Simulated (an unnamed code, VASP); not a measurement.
**Two plane-wave programs on BN**

```
CELL_PARAMETERS angstrom
3.60963 0.00000 0.00000
0.00000 -3.60963 0.00000
0.00000 0.00000 -3.60963
ATOMIC_POSITIONS crystal
B 0.00000 0.00000 0.00000
B 0.50000 0.50000 0.00000
B 0.50000 0.00000 0.50000
B 0.00000 0.50000 0.50000
N 0.75000 0.74307 0.75000
N 0.25000 0.25000 0.75000
N 0.25000 0.75000 0.25000
N 0.75000 0.25000 0.25000
```

Alike in both runs: task single point; functional r2SCAN; k mesh 6 × 6 × 6; occupations gaussian, width 0.05 eV; no spin polarisation.

```csv
,VASP,unnamed code
version,VASP 6.6.1,unnamed code
potentials or method,"VASP PAW PBE potentials, release 64 (B_h, N_h)","scalar-relativistic, plane waves, PAW"
plane-wave cutoff (eV),1460,500
valence electrons in the cell,32,32
```

The unnamed code gave:

- gap on the k mesh at the Fermi level (eV): 4.94
- least direct gap on the mesh (eV): 4.94
- pressure (GPa): 0.1
- traceless stress, the component that is largest in VASP (GPa): 0.07
- rms of the force components (eV/Å): 0.207

Question: Which values does VASP return?

Answer: gap on the k mesh at the Fermi level (eV): 4.94; least direct gap on the mesh (eV): 4.94; pressure (GPa): -0.4; traceless stress, the component that is largest in VASP (GPa): 0.07; rms of the force components (eV/Å): 0.207.

VASP's potentials were made for PBE, not for r2SCAN. Atom by atom the forces differ by 0.000 eV/Å (rms over components).

Run times:

- unnamed code: 5.6 s of wall time on 1 thread of an Intel Xeon 6975P-C (Granite Rapids), started by `dft run input.yaml --threads 1 --pin off --max-ram 2560MiB --backend cpu --events-out ev --progress --plain --runs-dir out`.

Each time is that of a single run on a shared host, so it is rough. A time includes anything else that the run computed. The unnamed code was a development build.
